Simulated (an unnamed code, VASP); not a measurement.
## Li: VASP beside the unnamed code

File POSCAR:

```
Li
1.0
    0.0000000000      2.2020000000      2.3121000000
    2.2020000000      0.0000000000      2.3121000000
    2.2020000000      2.2020000000      0.0000000000
Li
1
Direct
    0.0000000000      0.0000000000      0.0000000000
```

File INCAR.step1:

```
SYSTEM = Li
PREC     = Accurate       ! precision mode
ENCUT    = 830            ! plane-wave cutoff, eV
ISMEAR   = 0              ! smearing method
SIGMA    = 0.15           ! smearing width, eV
LREAL    = .FALSE.        ! projectors in reciprocal space
LASPH    = .TRUE.         ! aspherical terms in the spheres
NELM     = 120            ! most SCF steps
NBANDS   = 8              ! bands
GGA      = PE             ! functional
ALGO     = Normal         ! electronic algorithm
EDIFF    = 1E-5           ! SCF threshold, eV
LWAVE    = .TRUE.         ! write WAVECAR
LCHARG   = .FALSE.        ! write CHGCAR
GGA_COMPAT= .FALSE.
```

File INCAR.step2:

```
SYSTEM = Li
PREC     = Accurate       ! precision mode
ENCUT    = 830            ! plane-wave cutoff, eV
EDIFF    = 1E-6           ! SCF threshold, eV
ISMEAR   = 0              ! smearing method
SIGMA    = 0.15           ! smearing width, eV
LREAL    = .FALSE.        ! projectors in reciprocal space
LASPH    = .TRUE.         ! aspherical terms in the spheres
NELM     = 120            ! most SCF steps
ALGO     = Normal         ! electronic algorithm
ISIF     = 2              ! what is computed and relaxed
LWAVE    = .FALSE.        ! write WAVECAR
LCHARG   = .FALSE.        ! write CHGCAR
METAGGA  = R2SCAN         ! meta-GGA
LMIXTAU  = .TRUE.       
NBANDS   = 8              ! bands
ISTART   = 1            
GGA_COMPAT= .FALSE.
```

File KPOINTS:

```
regular mesh
0
G
  18 18 18
  0 0 0
```

Input for the unnamed code:

```yaml
crystal:
  lattice:
    - [0.0, 2.202, 2.3121]
    - [2.202, 0.0, 2.3121]
    - [2.202, 2.202, 0.0]
  atoms:
    - { symbol: Li, position: [0.0, 0.0, 0.0] }
basis:
  ecutwfc: 500
kpoints:
  mp_grid: { grid: [18, 18, 18] }
hamiltonian:
  xc: r2scan
scf:
  occupations: { method: gaussian, width: 0.15 }
output:
  forces: true
  stress: true
  eigenvalues: true
```

Change from the starting cell: strain +0.000 along x and y, +0.050 along z, atoms carried along.

Alike in both runs: task single point; functional r2SCAN; k mesh 18 × 18 × 18; occupations gaussian, width 0.15 eV; no spin polarisation.

```csv
,VASP,unnamed code
version,VASP 6.6.1,unnamed code
potentials or method,"VASP PAW PBE potentials, release 64 (Li_sv)","scalar-relativistic, plane waves, PAW"
plane-wave cutoff (eV),830,500
valence electrons in the cell,3,3
```

```csv
,VASP,unnamed code,unnamed code less VASP
gap on the k mesh at the Fermi level (eV),none,none,-
pressure (GPa),-0.9,-0.8,+0.12
"traceless stress, the component that is largest in VASP (GPa)",-0.26,-0.19,+0.067
```

VASP's potentials were made for PBE, not for r2SCAN. A gap of «none» marks a metal or a gap that the smearing closes.
